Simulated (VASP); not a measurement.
# TiO (P-6m2) in VASP: relaxation of cell and atoms with r2SCAN

Aim: the relaxation of cell and atoms of TiO with r2SCAN.

Everything below comes from runs of VASP 6.6.1. Logs are shortened: lines on timing, memory, paths and dates and some standing lists are left out, and cuts for length are marked.

### Step 1. The cell of the first run

It takes space group P-6m2 (No. 187, hexagonal). Conventional cell: a = 3.031 Å, b = 3.031 Å, c = 3.238 Å, α = 90.00°, β = 90.00°, γ = 120.00°. Ti (site symmetry -6m2) has 6 O at 2.38 Å and 6 Ti at 3.03 Å within 3.1 Å. O (site symmetry -6m2) has 6 Ti at 2.38 Å and 6 O at 3.03 Å within 3.1 Å.

### Step 2. Relaxation of cell and atoms, r2SCAN

Contents of POSCAR:

```
TiO
1.0
    3.0309987015      0.0000000000      0.0000000000
   -1.5154993507      2.6249218743      0.0000000000
    0.0000000000      0.0000000000      3.2377000000
Ti O
1 1
Direct
    0.6666666667      0.3333333333      0.0000000000
    0.0000000000      0.0000000000      0.5000000000
```

Contents of INCAR.step1:

```
  PREC = Accurate
  ENCUT = 600
  ISMEAR = 0
  SIGMA = 0.1
  LREAL = F
  LASPH = T
  NELM = 60
  GGA = PE
  ALGO = Normal
  EDIFF = 1E-4
  LWAVE = T
  LCHARG = F
```

Contents of INCAR.step2:

```
  PREC = Accurate
  ENCUT = 600
  EDIFF = 1E-6
  ISMEAR = 0
  SIGMA = 0.1
  LREAL = F
  LASPH = T
  NELM = 60
  ALGO = Normal
  ISIF = 3
  LWAVE = F
  LCHARG = F
  METAGGA = R2SCAN
  LMIXTAU = T
  IBRION = 2
  NSW = 80
  EDIFFG = -0.01
  ISTART = 1
```

Contents of KPOINTS:

```
regular mesh
0
Gamma
  18 18 14
```

Potentials or basis: VASP PAW PBE potentials, release 64 (Ti_sv, O).

On the command line:

```bash
> cat potpaw_PBE.64/Ti_sv/POTCAR potpaw_PBE.64/O/POTCAR > POTCAR
> cp INCAR.step1 INCAR
> mpirun -np 1 vasp_std > vasp.out
> cp INCAR.step2 INCAR
> mpirun -np 1 vasp_std > vasp.out
```

OUTCAR:

```text
PREC = Accurate
   ENCUT = 600
   EDIFF = 1E-6
   ISMEAR = 0
   LREAL = F
   LASPH = T
   NELM = 60
   ISIF = 3
   METAGGA = R2SCAN
   IBRION = 2
   NSW = 80
   EDIFFG = -0.01
   ISTART = 1

 ion  position               nearest neighbor table
   1  0.667  0.333  0.000-   2 2.38   2 2.38   2 2.38   2 2.38   2 2.38   2 2.38
   2  0.000  0.000  0.500-   1 2.38   1 2.38   1 2.38   1 2.38   1 2.38   1 2.38

  LATTYP: Found a hexagonal cell.
 ALAT       =     3.0309987015
 C/A-ratio  =     1.0681957727

  Lattice vectors:

 A1 = (   3.0309987015,   0.0000000000,   0.0000000000)
 A2 = (  -1.5154993507,   2.6249218743,   0.0000000000)
 A3 = (   0.0000000000,   0.0000000000,   3.2377000000)

Analysis of symmetry for initial positions (statically):
=====================================================================
 Subroutine PRICEL returns:
 Original cell was already a primitive cell.

 Routine SETGRP: Setting up the symmetry group for a
 hexagonal supercell.

 Subroutine GETGRP returns: Found 12 space group operations
 (whereof 12 operations were pure point group operations)
 out of a pool of 24 trial point group operations.

The static configuration has the point symmetry D_3h.

Analysis of symmetry for dynamics (positions and initial velocities):
=====================================================================
 Subroutine PRICEL returns:
 Original cell was already a primitive cell.

 Routine SETGRP: Setting up the symmetry group for a
 hexagonal supercell.

 Subroutine GETGRP returns: Found 12 space group operations
 (whereof 12 operations were pure point group operations)
 out of a pool of 24 trial point group operations.

The dynamic configuration has the point symmetry D_3h.

 Subroutine INISYM returns: Found 12 space group operations
 (whereof 12 operations are pure point group operations),
 and found     1 'primitive' translations

----------------------------------------------------------------------------------------

                                     Primitive cell

  volume of cell :      25.7596

  direct lattice vectors                    reciprocal lattice vectors
     3.030998702  0.000000000  0.000000000     0.329924259  0.190481860  0.000000000
    -1.515499351  2.624921874  0.000000000     0.000000000  0.380963719  0.000000000
     0.000000000  0.000000000  3.237700000     0.000000000  0.000000000  0.308861229

  length of vectors
     3.030998702  3.030998701  3.237700000     0.380963719  0.380963719  0.308861229

  position of ions in fractional coordinates (direct lattice)
     0.666666667  0.333333333  0.000000000
     0.000000000  0.000000000  0.500000000

  ion indices of the primitive-cell ions
   primitive index   ion index
                 1           1
                 2           2

----------------------------------------------------------------------------------------

 KPOINTS: regular mesh

Automatic generation of k-mesh.
 Grid dimensions read from file:
 generate k-points for:   18   18   14

 Generating k-lattice:

  Cartesian coordinates                     Fractional coordinates (reciprocal lattice)
     0.018329125  0.010582326  0.000000000     0.055555556  0.000000000  0.000000000
     0.000000000  0.021164651  0.000000000     0.000000000  0.055555556  0.000000000
     0.000000000  0.000000000  0.022061516     0.000000000  0.000000000  0.071428571

  Length of vectors
     0.021164651  0.021164651  0.022061516

  Shift w.r.t. Gamma in fractional coordinates (k-lattice)
     0.000000000  0.000000000  0.000000000

 Subroutine IBZKPT returns following result:
 ===========================================

 Found    296 irreducible k-points:

 Following reciprocal coordinates:
            Coordinates               Weight
  0.000000  0.000000  0.000000      1.000000
  0.055556 -0.000000  0.000000      6.000000
  0.111111 -0.000000  0.000000      6.000000
  0.166667  0.000000  0.000000      6.000000
  0.222222  0.000000  0.000000      6.000000
  0.277778  0.000000  0.000000      6.000000
[... 16 lines left out ...]
  0.333333  0.111111  0.000000     12.000000
  0.388889  0.111111  0.000000     12.000000
 [... further k-points ...]
   k-points           NKPTS =    296   k-points in BZ     NKDIM =    296   number of bands    NBANDS=     13
   number of dos      NEDOS =    301   number of ions     NIONS =      2
   total plane-waves  NPLWV =  16128
   dimension x,y,z NGX =    24 NGY =   24 NGZ =   28
   dimension x,y,z NGXF=    48 NGYF=   48 NGZF=   56
   ions per type =               1   1
   NGX,Y,Z   is equivalent  to a cutoff of  13.16, 13.16, 14.38 a.u.
   NGXF,Y,Z  is equivalent  to a cutoff of  26.33, 26.33, 28.75 a.u.
 SYSTEM =  unknown system
   PREC   = accura    normal or accurate (medium, high low for compatibility)
   ISTART =      1    job   : 0-new  1-cont  2-samecut
   ICHARG =      0    charge: 1-file 2-atom 10-const
   ISPIN  =      1    spin polarized calculation?
   LNONCOLLINEAR =      F non collinear calculations
   LSORBIT =      F    spin-orbit coupling
   LASPH  =      T    aspherical Exc in radial PAW
   ENCUT  =  600.0 eV  44.10 Ry    6.64 a.u.   6.05  6.05  6.47*2*pi/ulx,y,z
   NELM   =     60;   NELMIN=  2; NELMDL=  0     # of ELM steps
   EDIFF  = 0.1E-05   stopping-criterion for ELM
   LREAL  =      F    real-space projection
   EDIFFG = -.1E-01   stopping-criterion for IOM
   NSW    =     80    number of steps for IOM
   IBRION =      2    ionic relax: 0-MD 1-quasi-New 2-CG
   NFREE  =      1    steps in history (QN), initial steepest desc. (CG)
   ISIF   =      3    stress and relaxation
   ISYM   =      2    0-nonsym 1-usesym 2-fastsym
   POTIM  = 0.5000    time-step for ionic-motion
   TEBEG  =    0.0;   TEEND  =   0.0 temperature during run
   PSTRESS=    0.0 pullay stress
   NELECT =      18.0000    total number of electrons
   NUPDOWN=      -1.0000    fix difference up-down
   EMIN   =  10.00;   EMAX   =-10.00  energy-range for DOS
   EFERMI =   0.00;   METHOD = LEGACY
   ISMEAR =     0;   SIGMA  =   0.10  broadening in eV -4-tet -1-fermi 0-gaus
   EFERMI_NEDOS =   21; number of points for ismear=-14 and -15
   IALGO  =     38    algorithm
   IMIX   =      4    mixing-type and parameters
     AMIX     =   0.40;   BMIX     =  1.00
     AMIX_MAG =   1.60;   BMIX_MAG =  1.00
  volume/ion in A,a.u.               =      12.88        86.92
  Fermi-wavevector in a.u.,A,eV,Ry     =   1.452734  2.745269 28.714224  2.110436
  Thomas-Fermi vector in A             =   2.570082
   LORBIT       =      0    0 simple, 1 ext, 2 COOP (PROOUT), +10 PAW based schemes
   METAGGA = R2SCAN    functional components
   LHFCALC =     F    Hartree Fock is set to
   AEXX    =    0.0000 exact exchange contribution
   IVDW    =     0    specifies the selected vdW correction
   LEPSILON=     F    determine dielectric tensor
   LRPA    =     F    only Hartree local field effects (RPA)
 conjugate gradient relaxation of ions
 non-spin polarized calculation
 Gauss-broadening in eV      SIGMA  =   0.10
  energy-cutoff  :      600.00
  volume of cell :       25.76
 maximum number of plane-waves:       885
   NGX = 13   NGY = 13   NGZ = 13

--------------------------------------- Ionic step        1  -------------------------------------------

 number of electron      18.0000006 magnetization

 Free energy of the ion-electron system (eV)
  ---------------------------------------------------
  ext. energy  EPLUGINS =         0.00000000
  ---------------------------------------------------
  free energy    TOTEN  =       -23.29493596 eV

  energy without entropy =      -23.29489137  energy(sigma->0) =      -23.29491367

 E-fermi :   7.5693     XC(G=0): -11.9789

 val. band max:        7.5145369591   @ k =   0.0000   0.0000   0.5000
 cond. band min:       7.6843108610   @ k =   0.0000   0.0000   0.5000
 fundamental gap:      0.1697739019
 Fermi energy:         7.5693409404

 k-point     1 :       0.0000    0.0000    0.0000
  band No.  band energies     occupation
      1     -52.8739      2.00000
      2     -28.0968      2.00000
      3     -27.8155      2.00000
      4     -27.8155      2.00000
      5     -13.2899      2.00000
      6       2.8630      2.00000
      7       3.5055      2.00000
      8       3.5055      2.00000
      9       5.0964      2.00000
     10       8.4859      0.00000
     11       8.6070      0.00000
     12       8.6070      0.00000
     13       9.2793      0.00000
[... 353 lines left out ...]
 k-point    24 :       0.3889    0.1111    0.0000
  band No.  band energies     occupation
      1     -52.8239      2.00000
      2     -28.1554      2.00000
      3     -28.0484      2.00000
      4     -27.9214      2.00000
      5     -12.5665      2.00000
      6       0.7491      2.00000
      7       2.3410      2.00000
      8       3.1271      2.00000
      9       6.2265      2.00000
     10       8.6506      0.00000
     11       8.8050      0.00000
     12       9.4233      0.00000
     13       9.9257      0.00000

 [... further k-points ...]

------------------------ aborting loop because EDIFF is reached ----------------------------------------

  FORCE on cell =-STRESS in cart. coord.  units (eV):
  Direction    XX          YY          ZZ          XY          YZ          ZX
  --------------------------------------------------------------------------------------
  -------------------------------------------------------------------------------------
  Total       -5.1957375     -5.1957375     -8.5816977     -0.0000000      0.0000000      0.0000000
  in kB     -323.1610768   -323.1610768   -533.7588111     -0.0000000      0.0000000      0.0000000
  external PRESSURE =    -393.3603216 kB  Pullay stress =       0.0000000 kB
[... 273 lines left out ...]
  energy  without entropy=      -24.3983104878  energy(sigma->0) =      -24.39840491

--------------------------------------- Ionic step        9  -------------------------------------------

 number of electron      18.0000004 magnetization

 Free energy of the ion-electron system (eV)
  ---------------------------------------------------
  ext. energy  EPLUGINS =         0.00000000
  ---------------------------------------------------
  free energy    TOTEN  =       -24.39850673 eV

  energy without entropy =      -24.39831960  energy(sigma->0) =      -24.39841317

 E-fermi :  11.5075     XC(G=0): -13.6799

 val. band max:       11.4773435214   @ k =   0.0000   0.0000   0.3571
 cond. band min:      11.5182190004   @ k =   0.0000   0.0000   0.5000
 fundamental gap:      0.0408754790
 Fermi energy:        11.5074897469

 k-point     1 :       0.0000    0.0000    0.0000
  band No.  band energies     occupation
      1     -48.7035      2.00000
      2     -23.8280      2.00000
      3     -23.4836      2.00000
      4     -23.4836      2.00000
      5     -11.7588      2.00000
      6       5.4858      2.00000
      7       5.4858      2.00000
      8       5.6528      2.00000
      9       8.3693      2.00000
     10      13.1813      0.00000
     11      13.1813      0.00000
     12      13.4326      0.00000
     13      13.8407      0.00000
[... 353 lines left out ...]
 k-point    24 :       0.3889    0.1111    0.0000
  band No.  band energies     occupation
      1     -48.5647      2.00000
      2     -24.3170      2.00000
      3     -23.7265      2.00000
      4     -23.7058      2.00000
      5     -10.4869      2.00000
      6       2.3431      2.00000
      7       4.6219      2.00000
      8       5.2861      2.00000
      9       9.4130      2.00000
     10      12.9571      0.00000
     11      13.1195      0.00000
     12      14.0707      0.00000
     13      14.8798      0.00000

 [... further k-points ...]

------------------------ aborting loop because EDIFF is reached ----------------------------------------

  FORCE on cell =-STRESS in cart. coord.  units (eV):
  Direction    XX          YY          ZZ          XY          YZ          ZX
  --------------------------------------------------------------------------------------
  -------------------------------------------------------------------------------------
  Total       -0.0026650     -0.0026650      0.0025770     -0.0000000      0.0000000      0.0000000
  in kB       -0.2211721     -0.2211721      0.2138655     -0.0000000      0.0000000      0.0000000
  external PRESSURE =      -0.0761596 kB  Pullay stress =       0.0000000 kB
[... 17 lines left out ...]
  FREE ENERGIE OF THE ION-ELECTRON SYSTEM (eV)
  ---------------------------------------------------
  free  energy   TOTEN  =       -24.3985067348 eV

  energy  without entropy=      -24.3983195974  energy(sigma->0) =      -24.39841317

 reached required accuracy - stopping structural energy minimisation
```

Wall time 25 min (1 thread of Intel Xeon 6975P-C, shared host); peak memory 0.28 GiB.

Results:

```
Free energy                           : -24.3985 eV
Relaxed volume                        : 9.65 Å³/atom
Relaxed cell                          : a = 2.808 Å, b = 2.808 Å, c = 2.826 Å, α = 90.00°, β = 90.00°, γ = 120.00°
Space group after relaxing (to 0.1 Å) : P-6m2 (No. 187)
Energy gained by relaxing             : 551.8 meV/atom
Ionic steps                           : 9
Pressure after relaxing               : 0.0 GPa
Band gap on the k mesh                : zero (bands 9 and 10 overlap by 0.03 eV)
```

Step by step:
```
step  energy change (eV)  largest force (eV/Å)  pressure (GPa)  volume (Å³)
   1              0.0000                0.0000          -39.34        25.76
   2             -0.2345                0.0000           87.02        15.63
   3             -1.1011                0.0000           -2.52        19.49
   4             -1.1030                0.0000           -0.48        19.33
   5             -1.1030                0.0000            1.11        19.22
   6             -1.1033                0.0000           -1.05        19.39
   7             -1.1035                0.0000           -0.22        19.32
   8             -1.1036                0.0000            0.08        19.30
   9             -1.1036                0.0000           -0.01        19.31
```

Final structure:
```
Ti O
1.0
     2.80838    0.00000    0.00000
    -1.40419    2.43213    0.00000
     0.00000    0.00000    2.82641
Ti O
1 1
Direct
  0.66667 0.33333 0.00000
  0.00000 0.00000 0.50000
```

Levels at points of the mesh, in eV from the Fermi level:
```
           k point  band 7  band 8  band 9  band 10  band 11  band 12
(0.00, 0.00, 0.00)   -6.02   -5.85   -3.14     1.67     1.67     1.93
(0.50, 0.00, 0.00)   -6.91   -5.79   -2.59     1.83     1.99     2.99
(0.00, 0.00, 0.50)   -5.66   -5.66    0.01     0.01     0.59     2.15
(0.50, 0.00, 0.50)   -8.30   -6.98   -0.96     1.99     2.94     2.99
```

Caveat: the volume moved by over 15 % at a fixed basis, so the end points are rough; the PAW data sets were made with another functional, which shifts forces and pressure a little; semilocal functionals often make such compounds metallic where correlation or magnetic order opens a gap, which also shifts bond lengths.

The gap in the log of VASP goes by the Fermi energy; the results here count the filled bands.